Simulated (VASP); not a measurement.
Write the native input for VASP 6.6.1 that does the following.

* Task: single point
* Functional: PBE
* Potentials or basis: VASP PAW PBE potentials, release 64 (Ra_sv, S)
* Cutoff: 500 eV
* k mesh: 6 × 6 × 4
* Occupations: gaussian, width 0.05 eV
* Spin: no spin polarisation
* Dipole correction: no
* Further INCAR settings: ALGO = Normal; EDIFF = 1e-06; NBANDS = 15

The structure of RaS lies in POSCAR:

```
RaS
1.0
    4.5458607958      0.0000000000      0.0000000000
   -2.2729303978      3.9368309312      0.0000000000
    0.0000000000      0.0000000000      4.4365349160
Ra S
1 1
Direct
    0.0000000000      0.0000000000      0.0000000000
    0.6666666667      0.3333333333      0.5000000000
```

These files were run (other wordings do the same):

INCAR

```
  ALGO = Normal
  EDIFF = 1E-6
  ENCUT = 500
  GGA = PE
  GGA_COMPAT = False
  ISIF = 2
  ISMEAR = 0
  LASPH = True
  LCHARG = True
  LELF = True
  LREAL = False
  LVHAR = True
  LWAVE = False
  NBANDS = 15
  NELM = 120
  PREC = Accurate
  SIGMA = 0.05
```

KPOINTS

```
k-points
0
Gamma
  6 6 4
```

Potentials or basis: VASP PAW PBE potentials, release 64 (Ra_sv, S).

The run is started by

```bash
$ cat potpaw_PBE.64/Ra_sv/POTCAR potpaw_PBE.64/S/POTCAR > POTCAR
$ mpirun -np 1 vasp_std > vasp.out
```

Results of the run:

| Property | Result |
| --- | --- |
| Pressure | -3.3 GPa |
| Band gap on the k mesh | 1.74 eV |

Caveat: the stress differs along the axes, from -7 to -2 GPa; spin-orbit coupling is left out, which moves the levels of the heavy elements.

It took 21 s on 1 thread of AMD EPYC 9R45 96-Core Processor (Zen 5), on a shared host, peak memory 0.18 GiB.
